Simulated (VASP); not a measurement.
# TaWSe2S2 (an interface model) in VASP: single point with PBEsol

Aim: the single point of TaWSe2S2 (an interface model) with PBEsol.

Program: VASP 6.6.1. These are calculated values, not measurements. Logs are shortened: lines on timing, memory, paths and dates and some standing lists are left out, and cuts for length are marked.

## 1. The cell of the first run

The cell holds layers of an interface, 6 atoms: a = 3.268 Å, b = 3.268 Å, c = 24.680 Å, α = 90.00°, β = 90.00°, γ = 120.00°.

## 2. Single point, PBEsol

Contents of INCAR:

```
SYSTEM = TaWSe2S2
PREC     = Accurate       ! precision mode
ENCUT    = 400            ! plane-wave cutoff, eV
EDIFF    = 1E-6           ! SCF threshold, eV
ISMEAR   = 0              ! smearing method
SIGMA    = 0.04           ! smearing width, eV
LREAL    = .FALSE.        ! projectors in reciprocal space
LASPH    = .TRUE.         ! aspherical terms in the spheres
NELM     = 120            ! most SCF steps
ALGO     = Normal         ! electronic algorithm
ISIF     = 2              ! what is computed and relaxed
LWAVE    = .FALSE.        ! write WAVECAR
LCHARG   = .FALSE.        ! write CHGCAR
LDIPOL   = .TRUE.       
IDIPOL   = 3            
DIPOL    = 0.5 0.5 0.502
GGA      = PS             ! functional
NBANDS   = 34             ! bands
GGA_COMPAT= .FALSE.      
NELMDL   = -8
```

Contents of KPOINTS:

```
Automatic mesh
0
G
  12 12 1
  0 0 0
```

Contents of POSCAR:

```
TaWSe2S2
1.0
    3.2677705840      0.0000000000      0.0000000000
   -1.6338852920      2.8299723394      0.0000000000
    0.0000000000      0.0000000000     24.6800000000
Se W S Ta
2 1 2 1
Direct
    0.6666666667      0.3333333333      0.3120705569
    0.6666666667      0.3333333333      0.4474729546
    0.3333333333      0.6666666667      0.3798868447
    0.0000000000      0.0000000000      0.5616886658
    0.0000000000      0.0000000000      0.6885636197
    0.3333333333      0.6666666667      0.6249040681
```

Potentials or basis: VASP PAW PBE potentials, release 64 (Se, W_sv, S, Ta_pv).

On the command line:

```
$ cat potpaw_PBE.64/Se/POTCAR potpaw_PBE.64/W_sv/POTCAR potpaw_PBE.64/S/POTCAR potpaw_PBE.64/Ta_pv/POTCAR > POTCAR
$ mpirun -np 1 vasp_std > vasp.out
```

OUTCAR:

```text
SYSTEM = TaWSe2S2
   PREC = Accurate
   ENCUT = 400
   EDIFF = 1E-6
   ISMEAR = 0
   LREAL = .FALSE.
   LASPH = .TRUE.
   NELM = 120
   ISIF = 2
   GGA = PS
   NELMDL = -8

 ion  position               nearest neighbor table
   1  0.667  0.333  0.312-   3 2.52   3 2.52   3 2.52
   2  0.667  0.333  0.447-   3 2.52   3 2.52   3 2.52
   3  0.333  0.667  0.380-   2 2.52   2 2.52   2 2.52   1 2.52   1 2.52   1 2.52
   4  0.000  0.000  0.562-   6 2.45   6 2.45   6 2.45
   5  0.000  0.000  0.689-   6 2.46   6 2.46   6 2.46
   6  0.333  0.667  0.625-   4 2.45   4 2.45   4 2.45   5 2.46   5 2.46   5 2.46

  LATTYP: Found a hexagonal cell.
 ALAT       =     3.2677705840
 C/A-ratio  =     7.5525497784

  Lattice vectors:

 A1 = (   3.2677705840,   0.0000000000,   0.0000000000)
 A2 = (  -1.6338852920,   2.8299723394,   0.0000000000)
 A3 = (   0.0000000000,   0.0000000000,  24.6800000000)

Analysis of symmetry for initial positions (statically):
=====================================================================
 Subroutine PRICEL returns:
 Original cell was already a primitive cell.

 Routine SETGRP: Setting up the symmetry group for a
 hexagonal supercell.

 Subroutine GETGRP returns: Found  6 space group operations
 (whereof  6 operations were pure point group operations)
 out of a pool of 24 trial point group operations.

The static configuration has the point symmetry C_3v.

Analysis of symmetry for dynamics (positions and initial velocities):
=====================================================================
 Subroutine PRICEL returns:
 Original cell was already a primitive cell.

 Routine SETGRP: Setting up the symmetry group for a
 hexagonal supercell.

 Subroutine GETGRP returns: Found  6 space group operations
 (whereof  6 operations were pure point group operations)
 out of a pool of 24 trial point group operations.

The dynamic configuration has the point symmetry C_3v.

 Subroutine INISYM returns: Found  6 space group operations
 (whereof  6 operations are pure point group operations),
 and found     1 'primitive' translations

----------------------------------------------------------------------------------------

                                     Primitive cell

  volume of cell :     228.2332

  direct lattice vectors                    reciprocal lattice vectors
     3.267770584  0.000000000  0.000000000     0.306019035  0.176680172  0.000000000
[... 98 lines left out ...]
   PSTRESS=    0.0 pullay stress
   NELECT =      49.0000    total number of electrons
   NUPDOWN=      -1.0000    fix difference up-down
   EMIN   =  10.00;   EMAX   =-10.00  energy-range for DOS
   EFERMI =   0.00;   METHOD = LEGACY
   ISMEAR =     0;   SIGMA  =   0.04  broadening in eV -4-tet -1-fermi 0-gaus
   EFERMI_NEDOS =   21; number of points for ismear=-14 and -15
   IALGO  =     38    algorithm
   IMIX   =      4    mixing-type and parameters
     AMIX     =   0.40;   BMIX     =  1.00
     AMIX_MAG =   1.60;   BMIX_MAG =  1.00
  volume/ion in A,a.u.               =      38.04       256.70
  Fermi-wavevector in a.u.,A,eV,Ry     =   0.980273  1.852448 13.074327  0.960936
  Thomas-Fermi vector in A             =   2.111191
   LORBIT       =      0    0 simple, 1 ext, 2 COOP (PROOUT), +10 PAW based schemes
   GGA     = PS    functional components
   LHFCALC =     F    Hartree Fock is set to
   AEXX    =    0.0000 exact exchange contribution
   IVDW    =     0    specifies the selected vdW correction
   LEPSILON=     F    determine dielectric tensor
   LRPA    =     F    only Hartree local field effects (RPA)
 non-spin polarized calculation
 Gauss-broadening in eV      SIGMA  =   0.04
  energy-cutoff  :      400.00
  volume of cell :      228.23
 maximum number of plane-waves:      4197
 NGX is ok and might be reduce to    24
   NGX = 11   NGY = 11   NGZ = 81

 dipolmoment           0.000000      0.000000     -0.885360 electrons x Angstroem

 number of electron      48.9999997 magnetization

 dipolmoment           0.000000      0.000000      0.043558 electrons x Angstroem

 Free energy of the ion-electron system (eV)
  ---------------------------------------------------
  ext. energy  EPLUGINS =         0.00000000
  ---------------------------------------------------
  free energy    TOTEN  =       -47.85883918 eV

  energy without entropy =      -47.85787561  energy(sigma->0) =      -47.85835739

 E-fermi :   0.0270     XC(G=0):  -5.9027

 val. band max:        0.0051040790   @ k =   0.2500   0.0000   0.0000
 cond. band min:       0.0562345047   @ k =   0.3333   0.3333   0.0000
 fundamental gap:      0.0511304257
 Fermi energy:         0.0270247720

 k-point     1 :       0.0000    0.0000    0.0000
  band No.  band energies     occupation
      1     -73.9102      2.00000
      2     -38.1736      2.00000
      3     -38.0295      2.00000
      4     -38.0295      2.00000
      5     -34.2858      2.00000
      6     -34.1328      2.00000
[... 692 lines left out ...]
     33       5.5330      0.00000
     34       6.2203      0.00000

------------------------ aborting loop because EDIFF is reached ----------------------------------------

 vacuum level on the upper side and lower side of the slab       (xc-potential included)         0.122        -0.716

  FORCE on cell =-STRESS in cart. coord.  units (eV):
  Direction    XX          YY          ZZ          XY          YZ          ZX
  --------------------------------------------------------------------------------------
  -------------------------------------------------------------------------------------
  Total        1.2757646      1.2757646      1.0333037      0.0000000      0.0000000      0.0000000
  in kB        8.9557558      8.9557558      7.2537012      0.0000000      0.0000000      0.0000000
  external PRESSURE =       8.3884042 kB  Pullay stress =       0.0000000 kB

 VOLUME and BASIS-vectors are now :
 -----------------------------------------------------------------------------
  energy-cutoff  :      400.00
  volume of cell :      228.23
      direct lattice vectors                 reciprocal lattice vectors
     3.267770584  0.000000000  0.000000000     0.306019035  0.176680172  0.000000000
    -1.633885292  2.829972339  0.000000000     0.000000000  0.353360344  0.000000000
     0.000000000  0.000000000 24.680000000     0.000000000  0.000000000  0.040518639

 POSITION                                       TOTAL-FORCE (eV/Angst)
 -----------------------------------------------------------------------------------
      1.63389      0.94332      7.70190        -0.000000      0.000000     -0.116976
      1.63389      0.94332     11.04363        -0.000000      0.000000      0.045403
     -0.00000      1.88665      9.37561         0.000000      0.000000     -0.046194
      0.00000      0.00000     13.86248        -0.000000     -0.000000      0.004332
      0.00000      0.00000     16.99375         0.000000     -0.000000      0.073090
     -0.00000      1.88665     15.42263         0.000000     -0.000000      0.040346
 -----------------------------------------------------------------------------------
    total drift:                                0.000000     -0.000000     -0.000860

  FREE ENERGIE OF THE ION-ELECTRON SYSTEM (eV)
  ---------------------------------------------------
  free  energy   TOTEN  =       -47.8588391752 eV

  energy  without entropy=      -47.8578756108  energy(sigma->0) =      -47.85835739

 vacuum level on the upper side and lower side of the slab         5.748         4.888
```

OSZICAR:

```text
N       E                     dE             d eps       ncg     rms          rms(c)
DAV:   1     0.352384559791E+03    0.35238E+03   -0.21819E+04  1516   0.101E+03
DAV:   2    -0.242414356778E+02   -0.37663E+03   -0.36570E+03  1678   0.279E+02
DAV:   3    -0.495606459514E+02   -0.25319E+02   -0.24797E+02  1672   0.700E+01
[... 37 lines left out ...]
DAV:  41    -0.478588230004E+02   -0.14356E-04   -0.48068E-06  1468   0.250E-02    0.224E-02
DAV:  42    -0.478588302457E+02   -0.72453E-05   -0.30458E-06  1424   0.136E-02    0.174E-02
DAV:  43    -0.478588334984E+02   -0.32527E-05   -0.26625E-06  1340   0.159E-02    0.129E-02
DAV:  44    -0.478588391296E+02   -0.56311E-05   -0.40650E-06  1440   0.152E-02    0.177E-02
DAV:  45    -0.478588391752E+02   -0.45622E-07   -0.22701E-06  1220   0.746E-03
   1 F= -.47858839E+02 E0= -.47858357E+02  d E =-.963564E-03
```

stdout:

```text
POSCAR found type information on POSCAR SeW S Ta
 POSCAR found :  4 types and       6 ions
 scaLAPACK will be used
 -----------------------------------------------------------------------------
|                                                                             |
|                                                                             |
|     You enforced a specific xc type in the INCAR file but a different       |
|     I HOPE YOU KNOW WHAT YOU ARE DOING!                                     |
|                                                                             |
 -----------------------------------------------------------------------------

 LDA part: xc-table for (Slater+PW92), standard interpolation
 POSCAR, INCAR and KPOINTS ok, starting setup
 FFT: planning ... GRIDC
 FFT: planning ... GRID_SOFT
 FFT: planning ... GRID
 WAVECAR not read
 entering main loop
```

Wall time 6.8 min (1 thread of Intel Xeon 8481C, shared host); peak memory 0.36 GiB.

Results:

| Item | Value |
| --- | --- |
| Free energy | -47.8588 eV |
| Largest force | 0.117 eV/Å |
| Band gap on the k mesh | zero (an odd number of electrons rules out a gap without spin polarisation) |

Forces in eV/Å, atoms in the order of the input:
```
Se   0.000  0.000 -0.117
Se   0.000  0.000  0.045
W    0.000  0.000 -0.046
S    0.000  0.000  0.004
S    0.000  0.000  0.073
Ta   0.000  0.000  0.040
```

Levels at points of the mesh, in eV from the Fermi level:
| k point | band 22 | band 23 | band 24 | band 25 | band 26 | band 27 |
| --- | --- | --- | --- | --- | --- | --- |
| (0.00, 0.00, 0.00) | -1.17 | -1.17 | -0.16 | 1.22 | 3.04 | 3.04 |
| (0.50, 0.00, 0.00) | -1.16 | -0.95 | -0.82 | -0.28 | 2.53 | 2.88 |

Caveat: the PAW data sets were made with another functional, which shifts forces and pressure a little; spin-orbit coupling is left out, which moves the levels of the heavy elements; an odd number of electrons without spin polarisation forces a metal; a magnetic or distorted state may lie lower.

The gap in the log of VASP goes by the Fermi energy; the results here count the filled bands.